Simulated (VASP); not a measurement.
# Al20SiCl4 in VASP: single point with PBE

Aim: the single point of Al20SiCl4 with PBE.

Program: VASP 6.6.1. These are calculated values, not measurements. Logs are shortened: lines on timing, memory, paths and dates and some standing lists are left out, and cuts for length are marked.

### Step 1. The cell of the first run

The cell holds a slab with vacuum, 25 atoms: a = 5.728 Å, b = 5.728 Å, c = 21.100 Å, α = 90.00°, β = 90.00°, γ = 90.00°.

### Step 2. Single point, PBE

INCAR

```
ALGO     = Normal         # electronic algorithm
EDIFF    = 1E-6           # SCF threshold, eV
ENCUT    = 400            # plane-wave cutoff, eV
GGA      = PE             # functional
GGA_COMPAT= F            
ISIF     = 2              # what is computed and relaxed
ISMEAR   = 0              # smearing method
LASPH    = T              # aspherical terms in the spheres
LCHARG   = T              # write CHGCAR
LELF     = T              # ELF
LREAL    = F              # projectors in reciprocal space
LVHAR    = T            
LWAVE    = F              # write WAVECAR
NBANDS   = 64             # bands
NELM     = 120            # most SCF steps
NELMDL   = -8           
PREC     = Accurate       # precision mode
SIGMA    = 0.15           # smearing width, eV
```

KPOINTS

```
k-points
0
Gamma
  4 4 1
```

POSCAR

```
Al20SiCl4
1.0
    5.7275650000      0.0000000000      0.0000000000
    0.0000000000      5.7275650000      0.0000000000
    0.0000000000      0.0000000000     21.1000000000
Al Si Cl
20 1 4
Direct
    0.0000000000      0.0000000000      0.0473934123
    0.4999999127      0.0000000000      0.0473934123
    0.0000000000      0.4999999127      0.0473934123
    0.4999999127      0.4999999127      0.0473934123
    0.2500937135      0.2499835445      0.1438199526
    0.7500587073      0.2499804018      0.1438190047
    0.2500909200      0.7500098209      0.1438227014
    0.7500545171      0.7500176777      0.1438203791
    0.0001588808     -0.0000127454      0.2397524171
    0.5001671740     -0.0000050632      0.2397593365
    0.0001688327      0.4999936273      0.2397463033
    0.5001671740      0.5000032300      0.2397542180
    0.2502188976      0.2500001309      0.3356941232
    0.7502451740      0.2499887823      0.3356981517
    0.2502286748      0.7499761242      0.3356889100
    0.7502537291      0.7499759496      0.3356946445
    0.0002852870     -0.0000012222      0.4321469668
    0.5002893900     -0.0000644253      0.4321012322
    0.0002774303      0.5000224354      0.4321545024
    0.5002345674      0.4999518993      0.4321398578
   -0.0185349271      0.4210899396      0.7007159242
    0.1849312928      0.2146413004      0.6447704265
    0.1872816808      0.6250652764      0.7566651659
   -0.2217523503      0.6263909707      0.6443859242
   -0.2245856660      0.2183194778      0.7569449289
```

Potentials or basis: VASP PAW PBE potentials, release 64 (Al, Si, Cl).

Run with:

```
cat potpaw_PBE.64/Al/POTCAR potpaw_PBE.64/Si/POTCAR potpaw_PBE.64/Cl/POTCAR > POTCAR
mpirun -np 1 vasp_std > vasp.out
```

OUTCAR:

```text
EDIFF = 1E-6
   ENCUT = 400
   GGA = PE
   ISIF = 2
   ISMEAR = 0
   LASPH = T
   LREAL = F
   NELM = 120
   NELMDL = -8
   PREC = Accurate

 ion  position               nearest neighbor table
   1  0.000  0.000  0.047-   2 2.86   3 2.86   3 2.86   2 2.86   6 2.87   8 2.87   5 2.87   7 2.87

   2  0.500  0.000  0.047-   1 2.86   4 2.86   1 2.86   4 2.86   5 2.87   7 2.87   6 2.87   8 2.87

   3  0.000  0.500  0.047-   1 2.86   4 2.86   1 2.86   4 2.86   6 2.87   8 2.87   5 2.87   7 2.87

   4  0.500  0.500  0.047-   2 2.86   3 2.86   3 2.86   2 2.86   5 2.87   7 2.87   6 2.87   8 2.87

   5  0.250  0.250  0.144-  11 2.86   9 2.86  10 2.86  12 2.86   6 2.86   7 2.86   7 2.86   6 2.86
                             2 2.87   4 2.87   1 2.87   3 2.87
   6  0.750  0.250  0.144-  10 2.86  12 2.86  11 2.86   9 2.86   8 2.86   5 2.86   5 2.86   8 2.86
                             1 2.87   3 2.87   2 2.87   4 2.87
   7  0.250  0.750  0.144-  11 2.86   9 2.86  12 2.86  10 2.86   8 2.86   5 2.86   5 2.86   8 2.86
                             2 2.87   4 2.87   1 2.87   3 2.87
   8  0.750  0.750  0.144-  10 2.86  12 2.86   9 2.86  11 2.86   6 2.86   7 2.86   7 2.86   6 2.86
                             1 2.87   3 2.87   2 2.87   4 2.87
   9  0.000  1.000  0.240-   7 2.86   5 2.86  16 2.86  14 2.86   8 2.86   6 2.86  15 2.86  13 2.86
                            10 2.86  11 2.86  11 2.86  10 2.86
  10  0.500  1.000  0.240-   8 2.86   6 2.86  15 2.86  13 2.86   7 2.86   5 2.86  14 2.86  16 2.86
                            12 2.86   9 2.86  12 2.86   9 2.86
  11  0.000  0.500  0.240-   7 2.86   5 2.86  16 2.86  14 2.86  15 2.86   6 2.86   8 2.86  13 2.86
                             9 2.86  12 2.86  12 2.86   9 2.86
  12  0.500  0.500  0.240-   8 2.86  15 2.86   6 2.86  13 2.86   7 2.86  16 2.86   5 2.86  14 2.86
                            10 2.86  11 2.86  11 2.86  10 2.86
  13  0.250  0.250  0.336-  10 2.86  12 2.86   9 2.86  11 2.86  14 2.86  15 2.86  15 2.86  14 2.86
                            18 2.87  20 2.87  17 2.87  19 2.87
  14  0.750  0.250  0.336-   9 2.86  11 2.86  10 2.86  13 2.86  12 2.86  16 2.86  16 2.86  13 2.86
                            18 2.87  20 2.87  17 2.87  19 2.87
  15  0.250  0.750  0.336-  12 2.86  10 2.86  11 2.86   9 2.86  16 2.86  13 2.86  13 2.86  16 2.86
                            18 2.87  19 2.87  17 2.87  20 2.87
  16  0.750  0.750  0.336-   9 2.86  11 2.86  12 2.86  10 2.86  15 2.86  14 2.86  14 2.86  15 2.86
                            18 2.87  20 2.87  19 2.87  17 2.87
  17  0.000  1.000  0.432-  19 2.86  18 2.86  18 2.86  19 2.86  13 2.87  15 2.87  14 2.87  16 2.87

  18  0.500  1.000  0.432-  20 2.86  17 2.86  17 2.86  20 2.86  16 2.87  14 2.87  15 2.87  13 2.87

  19  0.000  0.500  0.432-  20 2.86  17 2.86  17 2.86  20 2.86  15 2.87  13 2.87  16 2.87  14 2.87

  20  0.500  0.500  0.432-  19 2.86  18 2.86  18 2.86  19 2.86  14 2.87  13 2.87  16 2.87  15 2.87

  21  0.981  0.421  0.701-  23 2.04  25 2.04  22 2.04  24 2.04
  22  0.185  0.215  0.645-  21 2.04
  23  0.187  0.625  0.757-  21 2.04
  24  0.778  0.626  0.644-  21 2.04
  25  0.775  0.218  0.757-  21 2.04

  LATTYP: Found a simple tetragonal cell.
 ALAT       =     5.7275650000
 C/A-ratio  =     3.6839389863

  Lattice vectors:

 A1 = (   5.7275650000,   0.0000000000,   0.0000000000)
 A2 = (   0.0000000000,   5.7275650000,   0.0000000000)
 A3 = (   0.0000000000,   0.0000000000,  21.1000000000)

Analysis of symmetry for initial positions (statically):
=====================================================================
 Subroutine PRICEL returns:
 Original cell was already a primitive cell.

 Routine SETGRP: Setting up the symmetry group for a
 simple tetragonal supercell.

 Subroutine GETGRP returns: Found  1 space group operations
 (whereof  1 operations were pure point group operations)
 out of a pool of 16 trial point group operations.

The static configuration has the point symmetry C_1 .

Analysis of symmetry for dynamics (positions and initial velocities):
=====================================================================
 Subroutine PRICEL returns:
 Original cell was already a primitive cell.

 Routine SETGRP: Setting up the symmetry group for a
 simple tetragonal supercell.

 Subroutine GETGRP returns: Found  1 space group operations
 (whereof  1 operations were pure point group operations)
 out of a pool of 16 trial point group operations.

The dynamic configuration has the point symmetry C_1 .

 Subroutine INISYM returns: Found  1 space group operations
 (whereof  1 operations are pure point group operations),
 and found     1 'primitive' translations

----------------------------------------------------------------------------------------

                                     Primitive cell

  volume of cell :     692.1855

  direct lattice vectors                    reciprocal lattice vectors
     5.727565000  0.000000000  0.000000000     0.174594265  0.000000000  0.000000000
     0.000000000  5.727565000  0.000000000     0.000000000  0.174594265  0.000000000
     0.000000000  0.000000000 21.100000000     0.000000000  0.000000000  0.047393365

  length of vectors
     5.727565000  5.727565000 21.100000000     0.174594265  0.174594265  0.047393365

  position of ions in fractional coordinates (direct lattice)
     0.000000000  0.000000000  0.047393412
     0.499999913  0.000000000  0.047393412
     0.000000000  0.499999913  0.047393412
     0.499999913  0.499999913  0.047393412
     0.250093714  0.249983544  0.143819953
     0.750058707  0.249980402  0.143819005
[... 17 lines left out ...]
     0.778247650  0.626390971  0.644385924
     0.775414334  0.218319478  0.756944929

  ion indices of the primitive-cell ions
   primitive index   ion index
                 1           1
                 2           2
                 3           3
                 4           4
                 5           5
                 6           6
[... 17 lines left out ...]
                24          24
                25          25

----------------------------------------------------------------------------------------

 KPOINTS: k-points

Automatic generation of k-mesh.
 Grid dimensions read from file:
 generate k-points for:    4    4    1

 Generating k-lattice:

  Cartesian coordinates                     Fractional coordinates (reciprocal lattice)
     0.043648566  0.000000000  0.000000000     0.250000000  0.000000000  0.000000000
     0.000000000  0.043648566  0.000000000     0.000000000  0.250000000  0.000000000
     0.000000000  0.000000000  0.047393365     0.000000000  0.000000000  1.000000000

  Length of vectors
     0.043648566  0.043648566  0.047393365

  Shift w.r.t. Gamma in fractional coordinates (k-lattice)
     0.000000000  0.000000000  0.000000000

 Subroutine IBZKPT returns following result:
 ===========================================

 Found     10 irreducible k-points:

 Following reciprocal coordinates:
            Coordinates               Weight
  0.000000  0.000000  0.000000      1.000000
  0.250000  0.000000  0.000000      2.000000
  0.000000  0.250000  0.000000      2.000000
  0.500000  0.000000  0.000000      1.000000
  0.000000  0.500000  0.000000      1.000000
  0.250000  0.250000  0.000000      2.000000
 -0.250000  0.250000  0.000000      2.000000
  0.500000  0.250000  0.000000      2.000000
 -0.250000  0.500000  0.000000      2.000000
  0.500000  0.500000  0.000000      1.000000
   k-points           NKPTS =     10   k-points in BZ     NKDIM =     10   number of bands    NBANDS=     64
   number of dos      NEDOS =    301   number of ions     NIONS =     25
   total plane-waves  NPLWV = 224000
   dimension x,y,z NGX =    40 NGY =   40 NGZ =  140
   dimension x,y,z NGXF=    80 NGYF=   80 NGZF=  280
   ions per type =              20   1   4
   NGX,Y,Z   is equivalent  to a cutoff of  11.61, 11.61, 11.03 a.u.
   NGXF,Y,Z  is equivalent  to a cutoff of  23.22, 23.22, 22.06 a.u.
 SYSTEM =  unknown system
   PREC   = accura    normal or accurate (medium, high low for compatibility)
   ISTART =      0    job   : 0-new  1-cont  2-samecut
   ICHARG =      2    charge: 1-file 2-atom 10-const
   ISPIN  =      1    spin polarized calculation?
   LNONCOLLINEAR =      F non collinear calculations
   LSORBIT =      F    spin-orbit coupling
   LASPH  =      T    aspherical Exc in radial PAW
   ENCUT  =  400.0 eV  29.40 Ry    5.42 a.u.   9.34  9.34 34.41*2*pi/ulx,y,z
   NELM   =    120;   NELMIN=  2; NELMDL= -8     # of ELM steps
   EDIFF  = 0.1E-05   stopping-criterion for ELM
   LREAL  =      F    real-space projection
[... 7 lines left out ...]
   TEBEG  =    0.0;   TEEND  =   0.0 temperature during run
   PSTRESS=    0.0 pullay stress
   NELECT =      92.0000    total number of electrons
   NUPDOWN=      -1.0000    fix difference up-down
   EMIN   =  10.00;   EMAX   =-10.00  energy-range for DOS
   EFERMI =   0.00;   METHOD = LEGACY
   ISMEAR =     0;   SIGMA  =   0.15  broadening in eV -4-tet -1-fermi 0-gaus
   EFERMI_NEDOS =   21; number of points for ismear=-14 and -15
   IALGO  =     38    algorithm
   IMIX   =      4    mixing-type and parameters
     AMIX     =   0.40;   BMIX     =  1.00
     AMIX_MAG =   1.60;   BMIX_MAG =  1.00
  volume/ion in A,a.u.               =      27.69       186.84
  Fermi-wavevector in a.u.,A,eV,Ry     =   0.835468  1.578806  9.496964  0.698007
  Thomas-Fermi vector in A             =   1.949032
   LORBIT       =      0    0 simple, 1 ext, 2 COOP (PROOUT), +10 PAW based schemes
   GGA     = PE    functional components
   LHFCALC =     F    Hartree Fock is set to
   AEXX    =    0.0000 exact exchange contribution
   IVDW    =     0    specifies the selected vdW correction
   LEPSILON=     F    determine dielectric tensor
   LRPA    =     F    only Hartree local field effects (RPA)
 non-spin polarized calculation
 Gauss-broadening in eV      SIGMA  =   0.15
  energy-cutoff  :      400.00
  volume of cell :      692.19
 maximum number of plane-waves:     12620
 NGX is ok and might be reduce to    40
   NGX = 19   NGY = 19   NGZ = 69

 number of electron      91.9999995 magnetization

 Free energy of the ion-electron system (eV)
  ---------------------------------------------------
  ext. energy  EPLUGINS =         0.00000000
  ---------------------------------------------------
  free energy    TOTEN  =       -90.07495754 eV

  energy without entropy =      -89.93279148  energy(sigma->0) =      -90.00387451

 E-fermi :   3.0996     XC(G=0):  -7.4194

 val. band max:        3.0722506359   @ k =   0.0000   0.2500   0.0000
 cond. band min:       3.1430862022   @ k =   0.2500   0.0000   0.0000
 fundamental gap:      0.0708355663
 Fermi energy:         3.0996468570

 k-point     1 :       0.0000    0.0000    0.0000
  band No.  band energies     occupation
      1     -15.0442      2.00000
      2     -13.8701      2.00000
      3     -13.8285      2.00000
      4     -13.8277      2.00000
      5      -7.7286      2.00000
      6      -6.8108      2.00000
[... 599 lines left out ...]
     57       4.8407      0.00000
     58       4.8410      0.00000
 [bands above 58 left out]

------------------------ aborting loop because EDIFF is reached ----------------------------------------

  FORCE on cell =-STRESS in cart. coord.  units (eV):
  Direction    XX          YY          ZZ          XY          YZ          ZX
  --------------------------------------------------------------------------------------
  -------------------------------------------------------------------------------------
  Total       -7.1646117     -7.1652836     -0.3388673      0.0026811      0.0043234     -0.0038260
  in kB      -16.5836733    -16.5852286     -0.7843641      0.0062060      0.0100072     -0.0088558
  external PRESSURE =     -11.3177553 kB  Pullay stress =       0.0000000 kB

 VOLUME and BASIS-vectors are now :
 -----------------------------------------------------------------------------
  energy-cutoff  :      400.00
  volume of cell :      692.19
      direct lattice vectors                 reciprocal lattice vectors
     5.727565000  0.000000000  0.000000000     0.174594265  0.000000000  0.000000000
     0.000000000  5.727565000  0.000000000     0.000000000  0.174594265  0.000000000
     0.000000000  0.000000000 21.100000000     0.000000000  0.000000000  0.047393365

 POSITION                                       TOTAL-FORCE (eV/Angst)
 -----------------------------------------------------------------------------------
      0.00000      0.00000      1.00000         0.000330     -0.000498     -0.001366
      2.86378      0.00000      1.00000         0.000271     -0.000502     -0.002048
      0.00000      2.86378      1.00000         0.000541      0.000436     -0.000613
      2.86378      2.86378      1.00000         0.000071      0.000432     -0.001465
      1.43243      1.43180      3.03460        -0.000062     -0.000033      0.001535
      4.29601      1.43178      3.03458         0.000021      0.000088      0.001673
[... 17 lines left out ...]
      4.45746      3.58770     13.59654         0.026276     -0.028721      0.028296
      4.44124      1.25044     15.97154         0.030482      0.026926     -0.029589
 -----------------------------------------------------------------------------------
    total drift:                                0.000017      0.000290      0.000741

  FREE ENERGIE OF THE ION-ELECTRON SYSTEM (eV)
  ---------------------------------------------------
  free  energy   TOTEN  =       -90.0749575357 eV

  energy  without entropy=      -89.9327914804  energy(sigma->0) =      -90.00387451
```

Run time: 18 min. Hardware: 1 thread of Oxide Virtual Turin-like, shared host; peak memory 0.59 GiB.

What came out:

| Item | Value |
| --- | --- |
| Free energy | -90.0750 eV |
| Largest force | 0.050 eV/Å |
| Band gap on the k mesh | zero (bands 46 and 47 overlap by 0.68 eV) |

Forces on the atoms (eV/Å):
```
Al   0.000  0.000 -0.001
Al   0.000 -0.001 -0.002
Al   0.001  0.000 -0.001
Al   0.000  0.000 -0.001
Al   0.000  0.000  0.002
Al   0.000  0.000  0.002
Al   0.000  0.000  0.002
Al   0.000  0.000  0.002
Al   0.000  0.000  0.000
Al   0.000  0.000  0.000
Al   0.000  0.000  0.000
Al   0.000  0.000  0.000
Al   0.000  0.000 -0.002
Al   0.000  0.000 -0.002
Al   0.000  0.000 -0.002
Al   0.000  0.000 -0.002
Al   0.000  0.000  0.001
Al   0.000  0.000  0.001
Al   0.000  0.000  0.001
Al   0.000  0.000  0.001
Si  -0.002 -0.002  0.001
Cl  -0.027  0.029  0.027
Cl  -0.028 -0.025 -0.026
Cl   0.026 -0.029  0.028
Cl   0.030  0.027 -0.030
```

Levels at points of the mesh, in eV from the Fermi level:
| k point | band 42 | band 43 | band 44 | band 45 | band 46 | band 47 | band 48 | band 49 |
| --- | --- | --- | --- | --- | --- | --- | --- | --- |
| (0.00, 0.00, 0.00) | -1.83 | -1.39 | -1.30 | -0.64 | -0.44 | -0.44 | -0.19 | -0.05 |
| (0.50, 0.00, 0.00) | -1.12 | -1.04 | -1.04 | -0.94 | -0.94 | -0.17 | -0.17 | 0.99 |
| (0.00, 0.50, 0.00) | -1.12 | -1.04 | -1.04 | -0.94 | -0.94 | -0.17 | -0.17 | 0.99 |
| (0.50, 0.50, 0.00) | -0.09 | -0.09 | -0.08 | 0.25 | 0.25 | 0.25 | 0.25 | 0.83 |

Caveat: there is no dipole correction, which matters where the two faces differ.

The gap in the log of VASP goes by the Fermi energy; the results here count the filled bands.